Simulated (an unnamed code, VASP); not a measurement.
ZnS: VASP beside the unnamed code

POSCAR

```
ZnS
1.0
    0.0000000000      2.6953637720      2.6953637720
    2.6953637720      0.0000000000      2.6953637720
    2.6953637720      2.6953637720      0.0000000000
Zn S
1 1
Direct
    0.0000000000      0.0000000000      0.0000000000
    0.2500000000      0.2500000000      0.2500000000
```

INCAR.step1

```
SYSTEM = ZnS
PREC = Accurate
ENCUT = 550
ISMEAR = 0
SIGMA = 0.01
LREAL = .FALSE.
LASPH = .TRUE.
NELM = 120
NBANDS = 16
GGA = PE
ALGO = Normal
EDIFF = 1E-5
LWAVE = .TRUE.
LCHARG = .FALSE.
GGA_COMPAT = .FALSE.
```

Contents of INCAR.step2:

```
SYSTEM = ZnS
PREC = Accurate
ENCUT = 550
EDIFF = 1E-6
ISMEAR = 0
SIGMA = 0.01
LREAL = .FALSE.
LASPH = .TRUE.
NELM = 120
ALGO = Normal
ISIF = 2
LWAVE = .FALSE.
LCHARG = .TRUE.
METAGGA = R2SCAN
LMIXTAU = .TRUE.
LELF = .TRUE.
LVHAR = .TRUE.
NBANDS = 16
ISTART = 1
GGA_COMPAT = .FALSE.
```

File KPOINTS:

```
regular mesh
0
G
  6 6 6
  0 0 0
```

Input for the unnamed code:

```yaml
crystal:
  lattice:
    - [0.0, 2.695363772, 2.695363772]
    - [2.695363772, 0.0, 2.695363772]
    - [2.695363772, 2.695363772, 0.0]
  atoms:
    - { symbol: Zn, position: [0.0, 0.0, 0.0] }
    - { symbol: S, position: [0.25, 0.25, 0.25] }
basis:
  ecutwfc: 500
kpoints:
  mp_grid: { grid: [6, 6, 6] }
  band_path:
    path:
      - [0.0, 0.0, 0.0]
      - [0.0, 0.0, 0.0]
      - [0.0, 0.0, 0.0]
      - [0.0, 0.0, 0.0]
      - [0.0, 0.0, 0.0]
      - [0.0, 0.0, 0.0]
      - [0.0, 0.0, 0.0]
      - [0.0, 0.0, 0.0]
      - [0.0, 0.0, 0.0]
      - [0.0, 0.0, 0.0]
      - [0.0, 0.0, 0.0]
      - [0.0, 0.0, 0.0]
      - [0.0, 0.0, 0.0]
      - [0.0, 0.0, 0.0]
      - [0.0, 0.0, 0.0]
      - [0.0, 0.0, 0.0]
      - [0.0, 0.0, 0.0]
      - [0.0, 0.0, 0.0]
      - [0.0, 0.0, 0.0]
      - [0.0, 0.0, 0.0]
      - [0.0, 0.0, 0.0]
      - [0.0, 0.0, 0.0]
      - [0.0, 0.0, 0.0]
      - [0.0, 0.0, 0.0]
      - [0.0, 0.0, 0.0]
      - [0.0, 0.0, 0.0]
      - [0.3, 0.3, 0.0]
      - [0.3166666667, 0.3166666667, 0.0]
      - [0.3333333333, 0.3333333333, 0.0]
      - [0.35, 0.35, 0.0]
      - [0.3666666667, 0.3666666667, 0.0]
      - [0.3833333333, 0.3833333333, 0.0]
      - [0.4, 0.4, 0.0]
      - [0.4166666667, 0.4166666667, 0.0]
      - [0.4333333333, 0.4333333333, 0.0]
      - [0.45, 0.45, 0.0]
      - [0.4666666667, 0.4666666667, 0.0]
      - [0.4833333333, 0.4833333333, 0.0]
      - [0.5, 0.5, 0.0]
      - [0.5, 0.5, 0.5]
      - [0.5, 0.5, 0.5]
      - [0.5, 0.5, 0.5]
      - [0.5, 0.5, 0.5]
      - [0.5, 0.5, 0.5]
      - [0.5, 0.5, 0.5]
      - [0.5, 0.5, 0.5]
      - [0.5, 0.5, 0.5]
      - [0.5, 0.5, 0.5]
      - [0.5, 0.5, 0.5]
      - [0.5, 0.5, 0.5]
      - [0.5, 0.5, 0.5]
      - [0.5, 0.5, 0.5]
    npoints: 1
hamiltonian:
  xc: r2scan
  pseudopotentials: { kind: paw, paw: { folder: soft_1 } }
scf:
  occupations: { method: fixed }
  n_extra_bands: 5
output:
  eigenvalues: true
```

Alike in both runs: task single point; functional r2SCAN; k mesh 6 × 6 × 6; no spin polarisation.

|  | VASP | unnamed code |
| --- | --- | --- |
| version | VASP 6.6.1 | unnamed code |
| potentials or method | VASP PAW PBE potentials, release 64 (Zn, S) | scalar-relativistic, plane waves, PAW |
| plane-wave cutoff (eV) | 550 | 500 |
| occupations | gaussian, width 0.01 eV | fixed |
| valence electrons in the cell | 18 | 18 |

```csv
,VASP,unnamed code,unnamed code less VASP
gap on the k mesh at the Fermi level (eV),2.71,2.70,-0.013
least direct gap on the mesh (eV),2.71,2.70,-0.013
```

VASP's potentials were made for PBE, not for r2SCAN.

Time and hardware:

- unnamed code: 1.7 s of wall time on 4 threads of an Intel Xeon Platinum 8488C (Sapphire Rapids), started by `dft run input.yaml --threads 4 --pin off --max-ram 10240MiB --backend cpu --events-out ev --progress --plain --runs-dir out`.

Each time is that of a single run on a host shared with other jobs, which can slow it. A run may also have computed things that aren't shown. The unnamed code was a development build.
